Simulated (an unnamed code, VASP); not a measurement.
**Two plane-wave programs on Sb2Se3**

```
Sb Se
1.0
     2.03625    1.17563   10.33642
    -2.03625    1.17563   10.33642
     0.00000   -2.35126   10.33642
Sb Se
2 3
Direct
  0.39445 0.39445 0.39445
  0.60555 0.60555 0.60555
  0.77779 0.77779 0.77779
  0.22221 0.22221 0.22221
  0.00000 0.00000 0.00000
```

Alike in both runs: functional PBE; k mesh 12 × 12 × 12; occupations gaussian, width 0.01 eV; no spin polarisation.

The unnamed code relaxed the structure, and its values are those at the end. VASP's run is a single point on that final structure, the one shown.

|  | VASP | unnamed code |
| --- | --- | --- |
| version | VASP 6.6.1 | unnamed code |
| potentials or method | VASP PAW PBE potentials, release 64 (Sb, Se) | scalar-relativistic, plane waves, PAW |
| plane-wave cutoff (eV) | 500 | 420 |
| valence electrons in the cell | 28 | 78 |

The unnamed code gave:

* gap on the k mesh at the Fermi level (eV): 0.36
* least direct gap on the mesh (eV): 0.38
* pressure (GPa): 0.0
* rms of the force components (eV/Å): 0.000

Task: Estimate VASP's values.

Result: gap on the k mesh at the Fermi level (eV): 0.34; least direct gap on the mesh (eV): 0.38; pressure (GPa): 0.0; rms of the force components (eV/Å): 0.009.

VASP's potentials hold 28 valence electrons a cell and the unnamed code's 78, so a difference there can come from the potentials and not from the codes.

Spin-orbit coupling is off throughout.

Run times:

|  | unnamed code | VASP |
| --- | --- | --- |
| wall time | 6.1 min | not given |
| run on | 1 thread | 1 core |
| processor | Intel Xeon 6975P-C (Granite Rapids) | Intel Xeon Platinum 8259CL (Skylake/Cascade Lake) |
| launch command | `dft run input.yaml --threads 1 --pin off --max-ram 2560MiB --backend cpu --events-out ev --progress --plain --runs-dir out` | `mpirun -np 1 vasp_std > vasp.out` |

Each run was timed once on a shared host, so it is rough. The unnamed code's time covers its whole relaxation, of 9 steps. The unnamed code was a development build.
